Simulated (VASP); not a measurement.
## AcSe: single point with PBE

Crystal: AcSe.

```xyz
2
Lattice="0.0000 3.1624 3.1624 3.1624 0.0000 3.1624 3.1624 3.1624 0.0000" Properties=species:S:1:pos:R:3 pbc="T T T"
Ac    3.1624    3.1624    3.1624
Se    0.0000    0.0000    0.0000
```

| Item | Value |
| --- | --- |
| Program | VASP 6.6.1 |
| Task | single point |
| Functional | PBE |
| Potentials or basis | VASP PAW PBE potentials, release 64 (Ac, Se) |
| Cutoff | 500 eV |
| k mesh | 10 × 10 × 10 |
| Occupations | gaussian, width 0.05 eV |
| Spin | no spin polarisation |

```
Pressure               : -0.3 GPa
Band gap on the k mesh : zero (an odd number of electrons rules out a gap without spin polarisation)
```

Levels at points of the mesh, in eV from the Fermi level:
| k point | band 5 | band 6 | band 7 | band 8 | band 9 | band 10 | band 11 | band 12 | band 13 | band 14 |
| --- | --- | --- | --- | --- | --- | --- | --- | --- | --- | --- |
| (0.00, 0.00, 0.00) | -14.29 | -3.29 | -3.29 | -3.29 | -0.32 | 0.15 | 0.15 | 0.15 | 1.21 | 1.21 |
| (0.50, 0.00, 0.00) | -12.82 | -5.84 | -4.57 | -4.57 | 1.50 | 2.47 | 2.99 | 2.99 | 3.13 | 3.13 |
| (0.50, 0.50, 0.00) | -14.10 | -3.70 | -3.35 | -3.35 | -1.78 | 2.29 | 2.55 | 3.50 | 3.92 | 4.00 |

It took 53 s on 1 thread of Intel Xeon 8259CL (shared host), peak memory 0.25 GiB.

Caveat: spin-orbit coupling is left out, which moves the levels of the heavy elements; an odd number of electrons without spin polarisation forces a metal; a magnetic or distorted state may lie lower.
